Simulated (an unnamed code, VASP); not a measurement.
# One calculation of Zn, two programs

The input POSCAR:

```
Zn
1.0
   -1.5370068493      1.5370068493      1.5370068493
    1.5370068493     -1.5370068493      1.5370068493
    1.5370068493      1.5370068493     -1.5370068493
Zn
1
Direct
    0.0000000000      0.0000000000      0.0000000000
```

The input INCAR.step1:

```
PREC = Accurate
ENCUT = 520
EDIFF = 1E-5
ISMEAR = -1
SIGMA = 0.05
LREAL = False
LASPH = True
NELM = 80
ALGO = Normal
ISIF = 2
LWAVE = True
LCHARG = False
GGA = PE
NBANDS = 12
```

The input INCAR.step2:

```
PREC = Accurate
ENCUT = 520
EDIFF = 1E-6
ISMEAR = -1
SIGMA = 0.05
LREAL = False
LASPH = True
NELM = 80
ALGO = Normal
ISIF = 2
LWAVE = False
LCHARG = False
METAGGA = R2SCAN
LHFCALC = True
AEXX = 0.1
LMIXTAU = True
PRECFOCK = Normal
ISTART = 1
NBANDS = 12
```

KPOINTS

```
regular mesh
0
Gamma
  6 6 6
```

input.yaml

```yaml
crystal:
  lattice:
    - [-1.5370068493, 1.5370068493, 1.5370068493]
    - [1.5370068493, -1.5370068493, 1.5370068493]
    - [1.5370068493, 1.5370068493, -1.5370068493]
  atoms:
    - { symbol: Zn, position: [0.0, 0.0, 0.0] }
hamiltonian:
  xc: r2scanh
  pseudopotentials: { kind: paw }
kpoints:
  mp_grid: { grid: [6, 6, 6] }
scf:
  occupations: { method: fermi_dirac, width: 0.05 }
output:
  forces: true
  stress: true
  eigenvalues: true
  write_density: true
  write_potential: true
  elf: true
  volumetric_format: npy
```

Alike in both runs: task single point; functional r2SCANh; k mesh 6 × 6 × 6; occupations fermi-dirac, width 0.05 eV; no spin polarisation.

```csv
,VASP,unnamed code
version,VASP 6.6.1,unnamed code
potentials or method,"VASP PAW PBE potentials, release 64 (Zn)",unnamed-code PAW
plane-wave cutoff (eV),520,500
valence electrons in the cell,12,12
```

The unnamed code gave:

| Item | Value |
| --- | --- |
| gap on the k mesh at the Fermi level (eV) | none |
| pressure (GPa) | 1.3 |

Question: Which values does VASP return?

Answer: gap on the k mesh at the Fermi level (eV): none; pressure (GPa): 1.7.

VASP's potentials were made for PBE, not for r2SCANh. A gap of «none» marks a metal or a gap that the smearing closes. The functional is the same, so the differences come from potentials, cutoffs and numerics.

The k mesh is coarse, so the values compare programs but aren't converged.

How long it took:

- unnamed code: 6.6 s of wall time on 2 threads of an Intel Xeon at 2.7 GHz, started by `dft run input.yaml --threads 2 --pin off --max-ram 5632MiB --backend cpu --events-out ev --progress --plain --runs-dir out`.

Each time is that of a single run on a host shared with other jobs, which can slow it. A run may also have computed things that aren't shown. The unnamed code was a development build.
